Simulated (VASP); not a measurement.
MgO, 2 atoms in the cell. Symmetry: Fm-3m, No. 225, cubic system. The conventional cell has a = 4.227 Å, b = 4.227 Å, c = 4.227 Å, α = 90.00°, β = 90.00°, γ = 90.00°. Mg (site symmetry m-3m) has 6 O at 2.11 Å within 2.8 Å. O (site symmetry m-3m) has 6 Mg at 2.11 Å within 2.8 Å. 

* Program: VASP 6.6.1
* Task: single point
* Functional: r2SCAN
* Potentials or basis: VASP PAW PBE potentials, release 64 (Mg_sv, O)
* Cutoff: 920 eV
* k mesh: 9 × 9 × 9
* Occupations: gaussian, width 0.1 eV
* Spin: no spin polarisation
* Dipole correction: no
* Further INCAR settings: ALGO = Normal; EDIFF = 1e-06; NBANDS = 15

Potentials or basis: VASP PAW PBE potentials, release 64 (Mg_sv, O).

The run is started by

```console
$ cat potpaw_PBE.64/Mg_sv/POTCAR potpaw_PBE.64/O/POTCAR > POTCAR
$ cp INCAR.step1 INCAR
$ mpirun -np 1 vasp_std > vasp.out
$ cp INCAR.step2 INCAR
$ mpirun -np 1 vasp_std > vasp.out
```

Hardware: 1 thread of Intel(R) Xeon(R) Platinum 8488C (Sapphire Rapids), on a shared host.

How long does it take, and how much memory?

Run time: 64 s on 1 thread of Intel(R) Xeon(R) Platinum 8488C (Sapphire Rapids), on a shared host, peak memory 0.18 GiB. Counts: k points 35.
